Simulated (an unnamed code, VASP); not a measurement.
## One calculation of GaN, two programs

The input POSCAR:

```
GaN
1.0
    0.0000000000      2.2039734903      2.2039734903
    2.2039734903      0.0000000000      2.2039734903
    2.2039734903      2.2039734903      0.0000000000
Ga N
1 1
Direct
    0.0000000000      0.0000000000      0.0000000000
    0.2500000000      0.2500000000      0.2500000000
```

INCAR.step1

```
  ALGO = Normal
  EDIFF = 1E-4
  ENCUT = 520
  GGA = PE
  GGA_COMPAT = False
  ISMEAR = 0
  LASPH = True
  LCHARG = False
  LNONCOLLINEAR = True
  LREAL = False
  LSORBIT = True
  LWAVE = True
  MAGMOM = 0 0 0 0 0 0
  NBANDS = 30
  NELM = 150
  PREC = Accurate
  SIGMA = 0.01
```

File INCAR.step2:

```
  ALGO = Normal
  EDIFF = 1E-6
  ENCUT = 520
  GGA_COMPAT = False
  ISIF = 2
  ISMEAR = 0
  ISTART = 1
  LASPH = True
  LCHARG = True
  LMIXTAU = True
  LNONCOLLINEAR = True
  LORBIT = 11
  LORBMOM = True
  LREAL = False
  LSORBIT = True
  LVHAR = True
  LWAVE = False
  MAGMOM = 0 0 0 0 0 0
  METAGGA = R2SCAN
  NBANDS = 30
  NELM = 150
  PREC = Accurate
  SIGMA = 0.01
```

KPOINTS

```
k-points
0
Gamma
  10 10 10
```

Input for the unnamed code:

```yaml
crystal:
  lattice:
    - [0.0, 2.2039734903, 2.2039734903]
    - [2.2039734903, 0.0, 2.2039734903]
    - [2.2039734903, 2.2039734903, 0.0]
  atoms:
    - { symbol: Ga, position: [0.0, 0.0, 0.0] }
    - { symbol: "N", position: [0.25, 0.25, 0.25] }
kpoints:
  mp_grid: { grid: [10, 10, 10] }
  band_path:
    path:
      - [0.0, 0.0, 0.0]
      - [-0.5, -0.5, 0.0]
      - [-0.375, -0.375, 0.25]
      - [-0.375, 0.0, 0.375]
      - [0.0, 0.0, 0.5]
      - [-0.5, -0.25, 0.25]
    npoints: 1
hamiltonian:
  xc: r2scan
scf:
  occupations: { method: fixed }
  n_extra_bands: 8
magnetization:
  noncollinear: true
  spin_orbit: true
output:
  forces: true
  stress: true
  eigenvalues: true
  write_density: true
  write_potential: true
  elf: true
  volumetric_format: npy
```

Change from the starting cell: hydrostatic strain -2.0%.

Alike in both runs: task single point; functional r2SCAN; k mesh 10 × 10 × 10; non-collinear spin, spin-orbit coupling.

```csv
,VASP,unnamed code
version,VASP 6.6.1,unnamed code
potentials or method,"VASP PAW PBE potentials, release 64 (Ga_d, N)","plane waves, PAW"
plane-wave cutoff (eV),520,500
occupations,"gaussian, width 0.01 eV",fixed
valence electrons in the cell,18,18
```

VASP gave:

| Item | Value |
| --- | --- |
| pressure (GPa) | 14.9 |

**Question.** Which values does the unnamed code return?

**Answer.** Pressure (GPa): 13.5.

VASP's potentials were made for PBE, not for r2SCAN.

Time and hardware:

- unnamed code: 2.9 s of wall time on 1 NVIDIA H100 GPU, with 2 threads of an AMD EPYC 7R13 (Zen 3).

Each run was timed once on a host shared with other jobs, which can slow it. A run may also have computed things that aren't shown. The unnamed code was a development build.
